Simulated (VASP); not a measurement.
# InAg2 (P1) in VASP: relaxation of cell and atoms with PBE

Aim: the relaxation of cell and atoms of InAg2 with PBE.

Program: VASP 6.6.1. These are calculated values, not measurements. Logs are shortened: lines on timing, memory, paths and dates and some standing lists are left out, and cuts for length are marked.

### 1 The cell of the first run

The typed cell holds 6 atoms: a = 3.042 Å, b = 5.366 Å, c = 7.128 Å, α = 90.73°, β = 87.98°, γ = 89.30°.

### 2 Relaxation of cell and atoms, PBE

File INCAR:

```
ALGO = Fast
EDIFF = 1E-7
EDIFFG = -0.025
ENCUT = 600
GGA = PE
IBRION = 2
ISIF = 3
ISMEAR = 0
LASPH = True
LCHARG = False
LREAL = False
LWAVE = False
NELM = 80
NSW = 80
PREC = Accurate
SIGMA = 0.2
```

File KPOINTS:

```
k-points
0
Gamma
  8 4 4
```

File POSCAR:

```
InAg2
1.0
    3.0417895053      0.0188436976      0.0543721448
    0.0326382416      5.3652909274     -0.0343692188
    0.1244186864     -0.0454065160      7.1263497464
In Ag
2 4
Direct
    0.4667784213      0.5038606915      0.9901927577
    1.0008503814      0.0021583758      0.0054478640
    0.0184568042      0.3393004928      0.3353937047
    0.4872201513      0.8346974206      0.3423755195
    0.5153538495      0.1594880996      0.6643819044
    1.0113403923      0.6604949196      0.6622082497
```

Potentials or basis: VASP PAW PBE potentials, release 64 (In_d, Ag).

On the command line:

```bash
$ cat potpaw_PBE.64/In_d/POTCAR potpaw_PBE.64/Ag/POTCAR > POTCAR
$ mpirun -np 1 vasp_std > vasp.out
```

OUTCAR:

```text
EDIFF = 1E-7
   EDIFFG = -0.025
   ENCUT = 600
   GGA = PE
   IBRION = 2
   ISIF = 3
   ISMEAR = 0
   LASPH = True
   LREAL = False
   NELM = 80
   NSW = 80
   PREC = Accurate

 ion  position               nearest neighbor table
   1  0.467  0.504  0.990-   6 2.89   3 2.92   5 2.95   6 2.95   2 3.01   2 3.06   4 3.06   2 3.13
                             2 3.15   3 3.16
   2  0.001  0.002  0.005-   3 2.95   4 2.97   5 2.98   4 3.01   1 3.01   5 3.01   6 3.04   1 3.06
                             1 3.13   1 3.15
   3  0.018  0.339  0.335-   6 2.88   1 2.92   5 2.93   2 2.95   5 3.00   4 3.03   4 3.05   4 3.09
                             1 3.16   4 3.17
   4  0.487  0.835  0.342-   6 2.83   5 2.87   2 2.97   6 2.98   2 3.01   3 3.03   3 3.05   1 3.06
                             3 3.09   3 3.17
   5  0.515  0.159  0.664-   4 2.87   3 2.93   1 2.95   2 2.98   3 3.00   2 3.01   6 3.06   6 3.08
                             6 3.10   6 3.10
   6  0.011  0.660  0.662-   4 2.83   3 2.88   1 2.89   1 2.95   4 2.98   2 3.04   5 3.06   5 3.08
                             5 3.10   5 3.10

  LATTYP: Found a triclinic cell.
 ALAT       =     7.6503625916
 B/A-ratio  =     0.3976718411
 C/A-ratio  =     0.7013393436
 COS(alpha) =     0.0121610020
 COS(beta)  =     0.0166389815
 COS(gamma) =     0.3648006842

  Lattice vectors:

 A1 = (  -2.9173708189,  -0.0642502136,   7.0719776016)
 A2 = (  -3.0417895053,  -0.0188436976,  -0.0543721448)
 A3 = (  -0.0326382416,  -5.3652909274,   0.0343692188)

Analysis of symmetry for initial positions (statically):
=====================================================================
 Subroutine PRICEL returns:
 Original cell was already a primitive cell.

 Routine SETGRP: Setting up the symmetry group for a
 triclinic supercell.

 Subroutine GETGRP returns: Found  1 space group operations
 (whereof  1 operations were pure point group operations)
 out of a pool of  2 trial point group operations.

The static configuration has the point symmetry C_1 .

Analysis of symmetry for dynamics (positions and initial velocities):
=====================================================================
 Subroutine PRICEL returns:
 Original cell was already a primitive cell.

 Routine SETGRP: Setting up the symmetry group for a
 triclinic supercell.

 Subroutine GETGRP returns: Found  1 space group operations
 (whereof  1 operations were pure point group operations)
 out of a pool of  2 trial point group operations.

The dynamic configuration has the point symmetry C_1 .

 Subroutine INISYM returns: Found  1 space group operations
 (whereof  1 operations are pure point group operations),
 and found     1 'primitive' translations

----------------------------------------------------------------------------------------

                                     Primitive cell

  volume of cell :     116.2571

  direct lattice vectors                    reciprocal lattice vectors
     3.041789505  0.018843698  0.054372145     0.328869334 -0.002037448 -0.005754700
     0.032638242  5.365290927 -0.034369219    -0.001176321  0.186398078  0.001208198
     0.124418686 -0.045406516  7.126349746    -0.002514858  0.000914513  0.140374028

  length of vectors
     3.042333777  5.365500278  7.127580408     0.328925989  0.186405705  0.140399532

  position of ions in fractional coordinates (direct lattice)
     0.466778421  0.503860692  0.990192758
     0.000850381  0.002158376  0.005447864
     0.018456804  0.339300493  0.335393705
     0.487220151  0.834697421  0.342375520
     0.515353850  0.159488100  0.664381904
     0.011340392  0.660494920  0.662208250

  ion indices of the primitive-cell ions
   primitive index   ion index
                 1           1
                 2           2
                 3           3
                 4           4
                 5           5
                 6           6

----------------------------------------------------------------------------------------

 KPOINTS: k-points

Automatic generation of k-mesh.
 Grid dimensions read from file:
 generate k-points for:    8    4    4

 Generating k-lattice:

  Cartesian coordinates                     Fractional coordinates (reciprocal lattice)
     0.041108667 -0.000254681 -0.000719337     0.125000000 -0.000000000 -0.000000000
    -0.000294080  0.046599520  0.000302050    -0.000000000  0.250000000  0.000000000
    -0.000628715  0.000228628  0.035093507    -0.000000000  0.000000000  0.250000000

  Length of vectors
     0.041115749  0.046601426  0.035099883

  Shift w.r.t. Gamma in fractional coordinates (k-lattice)
     0.000000000  0.000000000  0.000000000

 Subroutine IBZKPT returns following result:
 ===========================================

 Found     68 irreducible k-points:

 Following reciprocal coordinates:
            Coordinates               Weight
  0.000000  0.000000  0.000000      1.000000
  0.125000  0.000000  0.000000      2.000000
  0.250000  0.000000  0.000000      2.000000
  0.375000 -0.000000  0.000000      2.000000
  0.500000  0.000000  0.000000      1.000000
 -0.000000  0.250000  0.000000      2.000000
[... 16 lines left out ...]
  0.500000  0.000000  0.250000      2.000000
 -0.375000 -0.000000  0.250000      2.000000
 [... further k-points ...]
   k-points           NKPTS =     68   k-points in BZ     NKDIM =     68   number of bands    NBANDS=     42
   number of dos      NEDOS =    301   number of ions     NIONS =      6
   total plane-waves  NPLWV =  69120
   dimension x,y,z NGX =    24 NGY =   48 NGZ =   60
   dimension x,y,z NGXF=    48 NGYF=   96 NGZF=  120
   ions per type =               2   4
   NGX,Y,Z   is equivalent  to a cutoff of  13.11, 14.87, 13.99 a.u.
   NGXF,Y,Z  is equivalent  to a cutoff of  26.23, 29.74, 27.99 a.u.
 SYSTEM =  unknown system
   PREC   = accura    normal or accurate (medium, high low for compatibility)
   ISTART =      0    job   : 0-new  1-cont  2-samecut
   ICHARG =      2    charge: 1-file 2-atom 10-const
   ISPIN  =      1    spin polarized calculation?
   LNONCOLLINEAR =      F non collinear calculations
   LSORBIT =      F    spin-orbit coupling
   LASPH  =      T    aspherical Exc in radial PAW
   ENCUT  =  600.0 eV  44.10 Ry    6.64 a.u.   6.08 10.72 14.24*2*pi/ulx,y,z
   NELM   =     80;   NELMIN=  2; NELMDL= -5     # of ELM steps
   EDIFF  = 0.1E-06   stopping-criterion for ELM
   LREAL  =      F    real-space projection
   EDIFFG = -.3E-01   stopping-criterion for IOM
   NSW    =     80    number of steps for IOM
   IBRION =      2    ionic relax: 0-MD 1-quasi-New 2-CG
   NFREE  =      1    steps in history (QN), initial steepest desc. (CG)
   ISIF   =      3    stress and relaxation
   ISYM   =      2    0-nonsym 1-usesym 2-fastsym
   POTIM  = 0.5000    time-step for ionic-motion
   TEBEG  =    0.0;   TEEND  =   0.0 temperature during run
   PSTRESS=    0.0 pullay stress
   NELECT =      70.0000    total number of electrons
   NUPDOWN=      -1.0000    fix difference up-down
   EMIN   =  10.00;   EMAX   =-10.00  energy-range for DOS
   EFERMI =   0.00;   METHOD = LEGACY
   ISMEAR =     0;   SIGMA  =   0.20  broadening in eV -4-tet -1-fermi 0-gaus
   EFERMI_NEDOS =   21; number of points for ismear=-14 and -15
   IALGO  =     68    algorithm
   IMIX   =      4    mixing-type and parameters
     AMIX     =   0.40;   BMIX     =  1.00
     AMIX_MAG =   1.60;   BMIX_MAG =  1.00
  volume/ion in A,a.u.               =      19.38       130.76
  Fermi-wavevector in a.u.,A,eV,Ry     =   1.382402  2.612361 26.001220  1.911036
  Thomas-Fermi vector in A             =   2.507097
   LORBIT       =      0    0 simple, 1 ext, 2 COOP (PROOUT), +10 PAW based schemes
   GGA     = PE    functional components
   LHFCALC =     F    Hartree Fock is set to
   AEXX    =    0.0000 exact exchange contribution
   IVDW    =     0    specifies the selected vdW correction
   LEPSILON=     F    determine dielectric tensor
   LRPA    =     F    only Hartree local field effects (RPA)
 conjugate gradient relaxation of ions
 non-spin polarized calculation
 RMM-DIIS sequential band-by-band and
 Gauss-broadening in eV      SIGMA  =   0.20
  energy-cutoff  :      600.00
  volume of cell :      116.26
 maximum number of plane-waves:      3901
   NGX = 13   NGY = 21   NGZ = 29

--------------------------------------- Ionic step        1  -------------------------------------------

 number of electron      69.9999999 magnetization

 Free energy of the ion-electron system (eV)
  ---------------------------------------------------
  ext. energy  EPLUGINS =         0.00000000
  ---------------------------------------------------
  free energy    TOTEN  =       -15.73773292 eV

  energy without entropy =      -15.69887061  energy(sigma->0) =      -15.71830176

------------------------ aborting loop because EDIFF is reached ----------------------------------------

  FORCE on cell =-STRESS in cart. coord.  units (eV):
  Direction    XX          YY          ZZ          XY          YZ          ZX
  --------------------------------------------------------------------------------------
  -------------------------------------------------------------------------------------
  Total        3.3858149      1.0832491      1.8532374      0.0573684      0.3320160     -0.3641063
  in kB       46.6610485     14.9286184     25.5400843      0.7906129      4.5756237     -5.0178707
  external PRESSURE =      29.0432504 kB  Pullay stress =       0.0000000 kB
[... 101 lines left out ...]
  FREE ENERGIE OF THE ION-ELECTRON SYSTEM (eV)
  ---------------------------------------------------
  free  energy   TOTEN  =       -15.8049114242 eV

  energy  without entropy=      -15.7689855053  energy(sigma->0) =      -15.78694846

[... ionic steps 4 to 14 ...]

--------------------------------------- Ionic step       15  -------------------------------------------

 number of electron      70.0000010 magnetization

------------------------ aborting loop because EDIFF is reached ----------------------------------------

  FORCE on cell =-STRESS in cart. coord.  units (eV):
  Direction    XX          YY          ZZ          XY          YZ          ZX
  --------------------------------------------------------------------------------------
  -------------------------------------------------------------------------------------
  Total        0.0196263     -0.0153582      0.0565875     -0.0018529     -0.0069667     -0.0054592
  in kB        0.2603086     -0.2036989      0.7505342     -0.0245758     -0.0924014     -0.0724070
  external PRESSURE =       0.2690480 kB  Pullay stress =       0.0000000 kB
[... 65 lines left out ...]
  energy  without entropy=      -15.8256301534  energy(sigma->0) =      -15.84277371

--------------------------------------- Ionic step       17  -------------------------------------------

 number of electron      70.0000011 magnetization

 Free energy of the ion-electron system (eV)
  ---------------------------------------------------
  ext. energy  EPLUGINS =         0.00000000
  ---------------------------------------------------
  free energy    TOTEN  =       -15.86016649 eV

  energy without entropy =      -15.82583285  energy(sigma->0) =      -15.84299967

 E-fermi :   8.0599     XC(G=0): -11.3629

 val. band max:        8.0496643188   @ k =   0.3750  -0.0000   0.0000
 cond. band min:       8.0602699379   @ k =   0.3750   0.5000   0.0000
 fundamental gap:      0.0106056191
 Fermi energy:         8.0598657313

 k-point     1 :       0.0000    0.0000    0.0000
  band No.  band energies     occupation
      1      -7.0306      2.00000
      2      -6.8912      2.00000
      3      -6.8576      2.00000
      4      -6.8163      2.00000
      5      -6.7530      2.00000
      6      -6.5684      2.00000
[... 1069 lines left out ...]
     41      12.1408      0.00000
     42      12.6466      0.00000

 [... further k-points ...]

------------------------ aborting loop because EDIFF is reached ----------------------------------------

  FORCE on cell =-STRESS in cart. coord.  units (eV):
  Direction    XX          YY          ZZ          XY          YZ          ZX
  --------------------------------------------------------------------------------------
  -------------------------------------------------------------------------------------
  Total       -0.0489263     -0.0752908     -0.0337546      0.0030930      0.0037084     -0.0035126
  in kB       -0.6480245     -0.9972212     -0.4470775      0.0409669      0.0491176     -0.0465246
  external PRESSURE =      -0.6974411 kB  Pullay stress =       0.0000000 kB
[... 21 lines left out ...]
  FREE ENERGIE OF THE ION-ELECTRON SYSTEM (eV)
  ---------------------------------------------------
  free  energy   TOTEN  =       -15.8601664914 eV

  energy  without entropy=      -15.8258328541  energy(sigma->0) =      -15.84299967

 reached required accuracy - stopping structural energy minimisation
```

It took 45 min on 1 thread of Intel Xeon 6975P-C (Granite Rapids), shared host; peak memory 0.51 GiB.

Results:

```
Free energy                           : -15.8602 eV
Relaxed volume                        : 20.16 Å³/atom
Relaxed cell                          : a = 3.179 Å, b = 5.309 Å, c = 7.170 Å, α = 88.77°, β = 89.89°, γ = 89.99°
Space group after relaxing (to 0.1 Å) : C2/m (No. 12)
Energy gained by relaxing             : 20.4 meV/atom
Ionic steps                           : 17
Pressure after relaxing               : -0.1 GPa
Largest force after relaxing          : 0.017 eV/Å
Band gap on the k mesh                : zero (bands 35 and 36 overlap by 4.09 eV)
```

Forces on the atoms (eV/Å):
```
In  -0.009  0.000 -0.004
In   0.015 -0.006  0.002
Ag  -0.004  0.002 -0.002
Ag  -0.002  0.003  0.003
Ag  -0.006  0.004  0.001
Ag   0.006 -0.002 -0.001
```

Step by step:
| step | energy change (eV) | largest force (eV/Å) | pressure (GPa) | volume (Å³) |
| --- | --- | --- | --- | --- |
| 1 | 0.0000 | 0.2936 | 2.90 | 116.26 |
| 2 | -0.0672 | 0.1958 | -0.72 | 122.26 |
| 3 | -0.0672 | 0.1977 | -0.78 | 122.22 |
| 4 | -0.0906 | 0.1725 | -0.53 | 121.84 |
| 5 | -0.1052 | 0.1299 | -0.02 | 121.15 |
| 6 | -0.1053 | 0.1340 | -0.07 | 121.20 |
| 7 | -0.1116 | 0.1101 | 0.07 | 120.92 |
| 8 | -0.1159 | 0.0723 | 0.32 | 120.43 |
| 9 | -0.1171 | 0.0490 | -0.37 | 121.53 |
| 10 | -0.1173 | 0.0559 | -0.18 | 121.21 |
| 11 | -0.1191 | 0.0460 | -0.14 | 121.09 |
| 12 | -0.1209 | 0.0440 | -0.03 | 120.87 |
| 13 | -0.1212 | 0.0469 | 0.02 | 120.76 |
| 14 | -0.1221 | 0.0331 | 0.03 | 120.79 |
| 15 | -0.1222 | 0.0302 | 0.03 | 120.80 |
| 16 | -0.1222 | 0.0298 | 0.03 | 120.80 |
| 17 | -0.1224 | 0.0168 | -0.07 | 120.97 |

Final structure:
```
In Ag
1.0
     3.17863   -0.00028    0.00234
     0.00124    5.30864    0.05662
     0.00822    0.07780    7.16951
In Ag
2 4
Direct
  0.50048 0.50063 0.00018
  0.99748 0.00083 0.99984
  0.00211 0.33090 0.34102
  0.49998 0.83080 0.34063
  0.50127 0.16821 0.65911
  0.99868 0.66863 0.65922
```

Caveat: spin-orbit coupling is left out, which moves the levels of the heavy elements.
